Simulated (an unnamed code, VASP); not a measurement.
**ZnSnO2 in VASP and in the unnamed code**

```
Zn Sn O
1.0
     4.31927    0.00000    0.00000
     0.00000    4.31927    0.00000
     0.00000    0.00000    2.67172
Zn Sn O
1 1 2
Direct
  0.00000 0.00000 0.00000
  0.50000 0.50000 0.50000
  0.50000 0.00000 0.00000
  0.00000 0.50000 0.00000
```

Alike in both runs: task single point; functional PBE; k mesh 4 × 4 × 6; occupations gaussian, width 0.1 eV; no spin polarisation.

```csv
,VASP,unnamed code
version,VASP 6.6.1,unnamed code
potentials or method,"VASP PAW PBE potentials, release 64 (Zn, Sn_d, O), cutoff 520 eV","scalar-relativistic, plane waves, PAW"
valence electrons in the cell,38,38
```

VASP gave:

```
gap on the k mesh at the Fermi level (eV)                     : none
pressure (GPa)                                                : 8.9
traceless stress, the component that is largest in VASP (GPa) : 31.32
```

Problem. Which values does the unnamed code return?

Solution. gap on the k mesh at the Fermi level (eV): none; pressure (GPa): 8.6; traceless stress, the component that is largest in VASP (GPa): 31.63.

A gap of «none» marks a metal or a gap that the smearing closes.

The k mesh is coarse, so the values compare programs but aren't converged.

Time and hardware:

- unnamed code: 1.1 s of wall time on 1 thread of an AMD EPYC 9R45 (Zen 5), started by `dft run input.yaml --threads 1 --pin off --max-ram 2048MiB --backend cpu --events-out ev --progress --plain --runs-dir out`.

Each time is that of a single run on a shared host, so it is rough. A run may also have computed things that aren't shown. The unnamed code was a development build.
